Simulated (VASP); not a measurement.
# MoWSe2S2 (an interface model) in VASP: single point with PBEsol

Aim: the single point of MoWSe2S2 (an interface model) with PBEsol.

All numbers are computed with VASP 6.6.1; they aren't measurements. Logs are shortened: lines on timing, memory, paths and dates and some standing lists are left out, and cuts for length are marked.

## Step 1: The cell of the first run

The cell holds layers of an interface, 6 atoms: a = 3.235 Å, b = 3.235 Å, c = 24.600 Å, α = 90.00°, β = 90.00°, γ = 120.00°.

## Step 2: Single point, PBEsol

Contents of INCAR:

```
SYSTEM = MoWSe2S2
ALGO = Normal
DIPOL = 0.5 0.5 0.499
EDIFF = 1E-6
ENCUT = 400
GGA = PS
GGA_COMPAT = .FALSE.
IDIPOL = 3
ISIF = 2
ISMEAR = 0
LASPH = .TRUE.
LCHARG = .FALSE.
LDIPOL = .TRUE.
LREAL = .FALSE.
LWAVE = .FALSE.
NBANDS = 35
NELM = 120
NELMDL = -8
PREC = Accurate
SIGMA = 0.04
```

Contents of KPOINTS:

```
k-points
0
G
  12 12 1
  0 0 0
```

Contents of POSCAR:

```
MoWSe2S2
1.0
    3.2348855361      0.0000000000      0.0000000000
   -1.6174427680      2.8014930526      0.0000000000
    0.0000000000      0.0000000000     24.6000000000
S Mo Se W
2 1 2 1
Direct
    0.6666666667      0.3333333333      0.3029729266
    0.0000000000      0.0000000000      0.5664896347
    0.3333333333      0.6666666667      0.3649206367
    0.6666666667      0.3333333333      0.4336385665
    0.0000000000      0.0000000000      0.6976374412
    0.3333333333      0.6666666667      0.6286497373
```

Potentials or basis: VASP PAW PBE potentials, release 64 (S, Mo_sv, Se, W_sv).

Started as:

```sh
cat potpaw_PBE.64/S/POTCAR potpaw_PBE.64/Mo_sv/POTCAR potpaw_PBE.64/Se/POTCAR potpaw_PBE.64/W_sv/POTCAR > POTCAR
mpirun -np 1 vasp_std > vasp.out
```

OUTCAR:

```text
SYSTEM = MoWSe2S2
   EDIFF = 1E-6
   ENCUT = 400
   GGA = PS
   ISIF = 2
   ISMEAR = 0
   LASPH = .TRUE.
   LREAL = .FALSE.
   NELM = 120
   NELMDL = -8
   PREC = Accurate

 ion  position               nearest neighbor table
   1  0.667  0.333  0.303-   3 2.41   3 2.41   3 2.41
   2  0.000  0.000  0.566-   6 2.41   6 2.41   6 2.41
   3  0.333  0.667  0.365-   1 2.41   1 2.41   1 2.41   4 2.52   4 2.52   4 2.52
   4  0.667  0.333  0.434-   3 2.52   3 2.52   3 2.52
   5  0.000  0.000  0.698-   6 2.52   6 2.52   6 2.52
   6  0.333  0.667  0.629-   2 2.41   2 2.41   2 2.41   5 2.52   5 2.52   5 2.52

  LATTYP: Found a hexagonal cell.
 ALAT       =     3.2348855361
 C/A-ratio  =     7.6045967394

  Lattice vectors:

 A1 = (   3.2348855361,   0.0000000000,   0.0000000000)
 A2 = (  -1.6174427680,   2.8014930526,   0.0000000000)
 A3 = (   0.0000000000,   0.0000000000,  24.6000000000)

Analysis of symmetry for initial positions (statically):
=====================================================================
 Subroutine PRICEL returns:
 Original cell was already a primitive cell.

 Routine SETGRP: Setting up the symmetry group for a
 hexagonal supercell.

 Subroutine GETGRP returns: Found  6 space group operations
 (whereof  6 operations were pure point group operations)
 out of a pool of 24 trial point group operations.

The static configuration has the point symmetry C_3v.

Analysis of symmetry for dynamics (positions and initial velocities):
=====================================================================
 Subroutine PRICEL returns:
 Original cell was already a primitive cell.

 Routine SETGRP: Setting up the symmetry group for a
 hexagonal supercell.

 Subroutine GETGRP returns: Found  6 space group operations
 (whereof  6 operations were pure point group operations)
 out of a pool of 24 trial point group operations.

The dynamic configuration has the point symmetry C_3v.

 Subroutine INISYM returns: Found  6 space group operations
 (whereof  6 operations are pure point group operations),
 and found     1 'primitive' translations

----------------------------------------------------------------------------------------

                                     Primitive cell

  volume of cell :     222.9377

  direct lattice vectors                    reciprocal lattice vectors
     3.234885536  0.000000000  0.000000000     0.309129949  0.178476259  0.000000000
    -1.617442768  2.801493053  0.000000000     0.000000000  0.356952518  0.000000000
     0.000000000  0.000000000 24.600000000     0.000000000  0.000000000  0.040650407

  length of vectors
     3.234885536  3.234885536 24.600000000     0.356952518  0.356952518  0.040650407

  position of ions in fractional coordinates (direct lattice)
     0.666666667  0.333333333  0.302972927
     0.000000000  0.000000000  0.566489635
     0.333333333  0.666666667  0.364920637
     0.666666667  0.333333333  0.433638567
     0.000000000  0.000000000  0.697637441
     0.333333333  0.666666667  0.628649737

  ion indices of the primitive-cell ions
   primitive index   ion index
                 1           1
                 2           2
                 3           3
                 4           4
                 5           5
                 6           6

----------------------------------------------------------------------------------------

 KPOINTS: k-points

Automatic generation of k-mesh.
 Grid dimensions read from file:
 generate k-points for:   12   12    1

 Generating k-lattice:

  Cartesian coordinates                     Fractional coordinates (reciprocal lattice)
     0.025760829  0.014873022  0.000000000     0.083333333  0.000000000  0.000000000
     0.000000000  0.029746043  0.000000000     0.000000000  0.083333333  0.000000000
     0.000000000  0.000000000  0.040650407     0.000000000  0.000000000  1.000000000

  Length of vectors
     0.029746043  0.029746043  0.040650407

  Shift w.r.t. Gamma in fractional coordinates (k-lattice)
     0.000000000  0.000000000  0.000000000

 Subroutine IBZKPT returns following result:
 ===========================================

 Found     19 irreducible k-points:

 Following reciprocal coordinates:
            Coordinates               Weight
  0.000000  0.000000  0.000000      1.000000
  0.083333  0.000000  0.000000      6.000000
  0.166667  0.000000  0.000000      6.000000
  0.250000 -0.000000  0.000000      6.000000
  0.333333  0.000000  0.000000      6.000000
  0.416667 -0.000000  0.000000      6.000000
[... 11 lines left out ...]
  0.333333  0.250000  0.000000     12.000000
  0.333333  0.333333  0.000000      2.000000
   k-points           NKPTS =     19   k-points in BZ     NKDIM =     19   number of bands    NBANDS=     35
   number of dos      NEDOS =    301   number of ions     NIONS =      6
   total plane-waves  NPLWV =  92160
   dimension x,y,z NGX =    24 NGY =   24 NGZ =  160
   dimension x,y,z NGXF=    48 NGYF=   48 NGZF=  320
   ions per type =               2   1   2   1
   NGX,Y,Z   is equivalent  to a cutoff of  12.33, 12.33, 10.81 a.u.
   NGXF,Y,Z  is equivalent  to a cutoff of  24.67, 24.67, 21.63 a.u.
 SYSTEM =  MoWSe2S2
   PREC   = accura    normal or accurate (medium, high low for compatibility)
   ISTART =      0    job   : 0-new  1-cont  2-samecut
   ICHARG =      2    charge: 1-file 2-atom 10-const
   ISPIN  =      1    spin polarized calculation?
   LNONCOLLINEAR =      F non collinear calculations
   LSORBIT =      F    spin-orbit coupling
   LASPH  =      T    aspherical Exc in radial PAW
   ENCUT  =  400.0 eV  29.40 Ry    5.42 a.u.   5.28  5.28 40.12*2*pi/ulx,y,z
   NELM   =    120;   NELMIN=  2; NELMDL= -8     # of ELM steps
   EDIFF  = 0.1E-05   stopping-criterion for ELM
   LREAL  =      F    real-space projection
[... 7 lines left out ...]
   TEBEG  =    0.0;   TEEND  =   0.0 temperature during run
   PSTRESS=    0.0 pullay stress
   NELECT =      52.0000    total number of electrons
   NUPDOWN=      -1.0000    fix difference up-down
   EMIN   =  10.00;   EMAX   =-10.00  energy-range for DOS
   EFERMI =   0.00;   METHOD = LEGACY
   ISMEAR =     0;   SIGMA  =   0.04  broadening in eV -4-tet -1-fermi 0-gaus
   EFERMI_NEDOS =   21; number of points for ismear=-14 and -15
   IALGO  =     38    algorithm
   IMIX   =      4    mixing-type and parameters
     AMIX     =   0.40;   BMIX     =  1.00
     AMIX_MAG =   1.60;   BMIX_MAG =  1.00
  volume/ion in A,a.u.               =      37.16       250.74
  Fermi-wavevector in a.u.,A,eV,Ry     =   1.007739  1.904351 13.817233  1.015538
  Thomas-Fermi vector in A             =   2.140563
   LORBIT       =      0    0 simple, 1 ext, 2 COOP (PROOUT), +10 PAW based schemes
   GGA     = PS    functional components
   LHFCALC =     F    Hartree Fock is set to
   AEXX    =    0.0000 exact exchange contribution
   IVDW    =     0    specifies the selected vdW correction
   LEPSILON=     F    determine dielectric tensor
   LRPA    =     F    only Hartree local field effects (RPA)
 non-spin polarized calculation
 Gauss-broadening in eV      SIGMA  =   0.04
  energy-cutoff  :      400.00
  volume of cell :      222.94
 maximum number of plane-waves:      4075
 NGX is ok and might be reduce to    24
   NGX = 11   NGY = 11   NGZ = 81

 dipolmoment           0.000000      0.000000      0.000012 electrons x Angstroem

 number of electron      52.0000009 magnetization

 dipolmoment           0.000000      0.000000     -0.065123 electrons x Angstroem

 Free energy of the ion-electron system (eV)
  ---------------------------------------------------
  ext. energy  EPLUGINS =         0.00000000
  ---------------------------------------------------
  free energy    TOTEN  =       -46.69467437 eV

  energy without entropy =      -46.69467437  energy(sigma->0) =      -46.69467437

 E-fermi :   1.1971     XC(G=0):  -6.0250

 val. band max:        0.8388112628   @ k =   0.0000   0.0000   0.0000
 cond. band min:       1.9785425739   @ k =   0.3333   0.3333   0.0000
 fundamental gap:      1.1397313111
 Fermi energy:         1.1971217076

 k-point     1 :       0.0000    0.0000    0.0000
  band No.  band energies     occupation
      1     -73.6680      2.00000
      2     -60.0279      2.00000
      3     -37.9209      2.00000
      4     -37.7730      2.00000
      5     -37.7730      2.00000
      6     -34.2237      2.00000
[... 27 lines left out ...]
     34       3.8975      0.00000
     35       4.8430      0.00000

 k-point     2 :       0.0833    0.0000    0.0000
  band No.  band energies     occupation
      1     -73.6671      2.00000
      2     -60.0258      2.00000
      3     -37.9174      2.00000
      4     -37.7923      2.00000
      5     -37.7775      2.00000
      6     -34.2191      2.00000
[... 27 lines left out ...]
     34       3.8291      0.00000
     35       5.1086      0.00000

 k-point     3 :       0.1667    0.0000    0.0000
  band No.  band energies     occupation
      1     -73.6647      2.00000
      2     -60.0202      2.00000
      3     -37.9076      2.00000
      4     -37.8447      2.00000
      5     -37.7898      2.00000
      6     -34.2070      2.00000
[... 27 lines left out ...]
     34       4.1203      0.00000
     35       5.5621      0.00000
[... 533 lines left out ...]
 k-point    18 :       0.3333    0.2500    0.0000
  band No.  band energies     occupation
      1     -73.6534      2.00000
      2     -59.9942      2.00000
      3     -38.0062      2.00000
      4     -37.9213      2.00000
      5     -37.8627      2.00000
      6     -34.2822      2.00000
[... 27 lines left out ...]
     34       5.3251      0.00000
     35       6.2408      0.00000

 k-point    19 :       0.3333    0.3333    0.0000
  band No.  band energies     occupation
      1     -73.6530      2.00000
      2     -59.9932      2.00000
      3     -37.9843      2.00000
      4     -37.9550      2.00000
      5     -37.8609      2.00000
      6     -34.2587      2.00000
[... 27 lines left out ...]
     34       5.5811      0.00000
     35       6.2640      0.00000

------------------------ aborting loop because EDIFF is reached ----------------------------------------

 vacuum level on the upper side and lower side of the slab       (xc-potential included)        -0.743         0.509

  FORCE on cell =-STRESS in cart. coord.  units (eV):
  Direction    XX          YY          ZZ          XY          YZ          ZX
  --------------------------------------------------------------------------------------
  -------------------------------------------------------------------------------------
  Total       -1.7104331     -1.7104331     -0.4174354     -0.0000000      0.0000000     -0.0000000
  in kB      -12.2922984    -12.2922984     -2.9999654     -0.0000000      0.0000000     -0.0000000
  external PRESSURE =      -9.1948541 kB  Pullay stress =       0.0000000 kB

 VOLUME and BASIS-vectors are now :
 -----------------------------------------------------------------------------
  energy-cutoff  :      400.00
  volume of cell :      222.94
      direct lattice vectors                 reciprocal lattice vectors
     3.234885536  0.000000000  0.000000000     0.309129949  0.178476259  0.000000000
    -1.617442768  2.801493053  0.000000000     0.000000000  0.356952518  0.000000000
     0.000000000  0.000000000 24.600000000     0.000000000  0.000000000  0.040650407

 POSITION                                       TOTAL-FORCE (eV/Angst)
 -----------------------------------------------------------------------------------
      1.61744      0.93383      7.45313        -0.000000     -0.000000      0.165162
      0.00000      0.00000     13.93565         0.000000     -0.000000      0.095284
     -0.00000      1.86766      8.97705        -0.000000      0.000000     -0.130868
      1.61744      0.93383     10.66751        -0.000000      0.000000     -0.058919
      0.00000      0.00000     17.16188         0.000000     -0.000000      0.033365
     -0.00000      1.86766     15.46478         0.000000      0.000000     -0.104024
 -----------------------------------------------------------------------------------
    total drift:                                0.000000      0.000000     -0.000122

  FREE ENERGIE OF THE ION-ELECTRON SYSTEM (eV)
  ---------------------------------------------------
  free  energy   TOTEN  =       -46.6946743703 eV

  energy  without entropy=      -46.6946743703  energy(sigma->0) =      -46.69467437

 vacuum level on the upper side and lower side of the slab         5.333         6.623
```

Wall time 4.1 min (1 thread of Intel Xeon 8481C, shared host); peak memory 0.35 GiB.

Results:

| Item | Value |
| --- | --- |
| Free energy | -46.6947 eV |
| Largest force | 0.165 eV/Å |
| Band gap on the k mesh | 1.14 eV (least direct gap 1.32 eV) |

Forces in eV/Å, atoms in the order of the input:
```
S    0.000  0.000  0.165
S    0.000  0.000  0.095
Mo   0.000  0.000 -0.131
Se   0.000  0.000 -0.059
Se   0.000  0.000  0.033
W    0.000  0.000 -0.104
```

Levels at points of the mesh, in eV from the valence-band top:
```
           k point  band 24  band 25  band 26  band 27  band 28  band 29
(0.00, 0.00, 0.00)    -1.39    -0.53     0.00     2.37     2.37     2.67
(0.50, 0.00, 0.00)    -1.45    -0.91    -0.80     1.96     2.10     2.37
```

Caveat: the PAW data sets were made with another functional, which shifts forces and pressure a little; spin-orbit coupling is left out, which moves the levels of the heavy elements.
